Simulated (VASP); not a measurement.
Runs of VASP 6.6.1 on NiO. The structure is that of space group Fm-3m (No. 225), or close to it. The cells are those of the table. 

```csv
level,potentials or basis,U,cell,k mesh,cutoff (eV),smearing,grid for exact exchange (PRECFOCK),share of exact exchange,second try,screening parameter,gap on the mesh (eV),pressure (GPa),moment (μB)
PBEsol-based screened hybrid with 25 % exact exchange,"VASP PAW PBE potentials, release 64 (Ni, O)",-,"a = 2.933 Å, angles 60.0°, 2 atoms",6 × 6 × 6,640,fermi-dirac 0.05 eV,Normal,0.25,timeout,0.207 1/Å,2.71,0.2,2.00
r2SCAN+D4,"VASP PAW PBE potentials, release 64 (Ni_sv_GW, O)",-,"a = 2.910 Å, angles 60.0°, 2 atoms",11 × 11 × 11,770,fermi-dirac 0.05 eV,-,-,-,-,(a),10.7,2.00
r2SCAN+D3(BJ)+U,"VASP PAW PBE potentials, release 64 (Ni_sv_GW, O)",Ni d U = 5.0 eV,"a = 2.950 Å, angles 60.0°, 2 atoms",11 × 11 × 11,770,methfessel-paxton 0.1 eV,-,-,-,-,(c),3.6,2.00
r2SCAN+D4,"VASP PAW PBE potentials, release 64 (Ni_sv_GW, O)",-,"a = 2.950 Å, angles 60.0°, 2 atoms",11 × 11 × 11,770,fermi-dirac 0.05 eV,-,-,-,-,0.84,0.6,2.00
PBE,"VASP PAW PBE potentials, release 64 (Ni_sv_GW, O_h)",-,"a = 2.890 Å, angles 60.0°, 2 atoms",11 × 11 × 11,1340,fermi-dirac 0.05 eV,-,-,-,-,(d),18.9,1.52
r2SCAN+D3(BJ),"VASP PAW PBE potentials, release 64 (Ni_sv_GW, O)",-,"a = 2.930 Å, angles 60.0°, 2 atoms",11 × 11 × 11,770,fermi-dirac 0.05 eV,-,-,-,-,0.77,5.6,2.00
r2SCAN+D4,"VASP PAW PBE potentials, release 64 (Ni_sv_GW, O)",-,"a = 3.008 Å, angles 60.0°, 2 atoms",11 × 11 × 11,770,fermi-dirac 0.05 eV,-,-,-,-,1.04,-10.5,2.00
PBE0,"VASP PAW PBE potentials, release 64 (Ni, O)",-,"a = 2.930 Å, angles 60.0°, 2 atoms",6 × 6 × 6,520,fermi-dirac 0.05 eV,Normal,0.25,-,-,3.68,(b),2.00
```

Alike in all rows: task single point; spin collinear, ferromagnetic start.

Q: Estimate the missing entries.

A: (a) 0.70; (b) 8.2; (c) 2.96; (d) none.

Caveats: some runs use coarse meshes; a cell with one magnetic atom can't hold antiferromagnetic order, which such compounds often take; the PAW data sets were made with another functional, which shifts forces and pressure a little (at least some runs); an odd mesh through Γ misses points on the zone boundary, where band edges can lie (at least some runs); the cell stands under pressure (at least some runs); semilocal functionals often make such compounds metallic where correlation or magnetic order opens a gap, which also shifts bond lengths (at least some runs); the cell stands under tension (at least some runs).

The runs don't all hold the same shells in valence.

Cost: 8 timed runs behind this (inputs of 2 atoms) took 3.8 to 38 min of wall time each (median 7.8 min), on 1 to 8 MPI ranks of various AMD EPYC and Intel Xeon processors. Among them: PBE single point, 3.8 min on one MPI rank; r2SCAN+D3(BJ) single point, 4.4 min on one MPI rank; r2SCAN+D4 single point (3 runs), 6.3 to 8.7 min each on one MPI rank; r2SCAN+D3(BJ)+U single point, 8.3 min on one MPI rank; PBE0 single point, 38 min on one MPI rank. Launch command of the longest: `mpirun -np 1 vasp_std > vasp.out`. The times give a sense of scale, and aren't a controlled comparison. The hosts were shared with other jobs, which can slow a run.
